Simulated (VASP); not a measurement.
A run of VASP 6.6.1 is set up as follows.

INCAR

```
SYSTEM = Cl
PREC = Accurate
ENCUT = 400
EDIFF = 1E-6
ISMEAR = -1
SIGMA = 0.02
LREAL = .FALSE.
LASPH = .TRUE.
NELM = 120
ALGO = Normal
ISIF = 2
LWAVE = .FALSE.
LCHARG = .TRUE.
GGA = PE
IVDW = 12
LELF = .TRUE.
LVHAR = .TRUE.
NBANDS = 54
GGA_COMPAT = .FALSE.
```

KPOINTS

```
Automatic mesh
0
G
  1 1 1
  0 0 0
```

POSCAR

```
Cl
1.0
    7.3986360000      0.0000000000      0.0000000000
    0.0000000000      7.3986360000      0.0000000000
    0.0000000000      0.0000000000      7.3986360000
Cl
12
Direct
    0.3765423789      0.1370117411      0.9023284833
    0.4041285448      0.4397432175      0.8568876750
    0.8549278543      0.1147914291      0.0709860574
    0.8972194334      0.3202887667      0.2520059103
    1.0066179766      1.0349880708      0.5978128942
    0.8625779130      0.8678626709      0.4745198980
    0.4010333797      0.4290385417      0.4403784698
    0.4489881648      0.6657848825      0.3237218320
    0.4081563142      0.7635731775      0.9039233718
    0.5903790915      0.8243816833      0.6730294611
    1.0162684041      0.4738305817      0.7959980732
    0.8023776274      0.4087239864      0.6613651489
```

Potentials or basis: VASP PAW PBE potentials, release 64 (Cl).

The run is started by

```sh
$ cat potpaw_PBE.64/Cl/POTCAR > POTCAR
$ mpirun -np 1 vasp_gam > vasp.out
```

Task: Estimate the pressure.

Result: 0.9 GPa.

Task: Predict the dispersion energy per atom.

Result: -0.127 eV.

Stress tensor (GPa, compression positive):
```
 1.95  0.73  1.20
 0.73 -0.98  0.67
 1.20  0.67  1.78
```

Caveat: the k points lie up to 0.85 Å⁻¹ apart, too coarse for converged energies, forces and pressures.

Cost: the PBE+D3(BJ) single point behind this (12 atoms in its input) took 23 s on one MPI rank of Intel Xeon (Emerald Rapids). The host was shared with other jobs, which can slow a run.
